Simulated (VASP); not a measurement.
The system is TiO.

```
Ti O
1.0
     4.07909    0.00000    0.00000
     0.00000    4.07909    0.00000
     0.00000    0.00000    4.07909
Ti O
3 3
Direct
  0.50000 0.50000 0.00000
  0.00000 0.50000 0.50000
  0.50000 0.00000 0.50000
  0.00000 0.50000 0.00000
  0.50000 0.00000 0.00000
  0.00000 0.00000 0.50000
```

| Property | Result |
| --- | --- |
| Program | VASP 6.6.1 |
| Task | relaxation of cell and atoms |
| Functional | PBEsol |
| Potentials or basis | VASP PAW PBE potentials, release 64 (Ti_sv, O) |
| Cutoff | 600 eV |
| k mesh | 10 × 10 × 10 |
| Occupations | gaussian, width 0.1 eV |
| Spin | no spin polarisation |

At the start: pressure -6.7 GPa; volume 11.31 Å³/atom.

Task: Where does the relaxation end?

Result: Over 3 steps the energy falls by 7.8 meV/atom and the volume is 10.95 Å³/atom (-3.2 %); space group Pm-3m (No. 221, to 0.1 Å) before and after.

The path:
```csv
step,energy change (eV),largest force (eV/Å),pressure (GPa),volume (Å³)
1,0.0000,0.0000,-6.73,67.87
2,0.0186,0.0000,9.02,63.31
3,-0.0469,0.0000,-0.06,65.73
```

Final structure:
```
Ti O
1.0
     4.03563    0.00000    0.00000
     0.00000    4.03563    0.00000
     0.00000    0.00000    4.03563
Ti O
3 3
Direct
  0.50000 0.50000 0.00000
  0.00000 0.50000 0.50000
  0.50000 0.00000 0.50000
  0.00000 0.50000 0.00000
  0.50000 0.00000 0.00000
  0.00000 0.00000 0.50000
```

Caveat: the PAW data sets were made with another functional, which shifts forces and pressure a little.

Run time: the PBEsol cell relaxation behind this (6 atoms in its input) took 15 min on one MPI rank of virtual AMD Turin. Command: `mpirun -np 1 vasp_std > vasp.out`. The host was shared with other jobs.
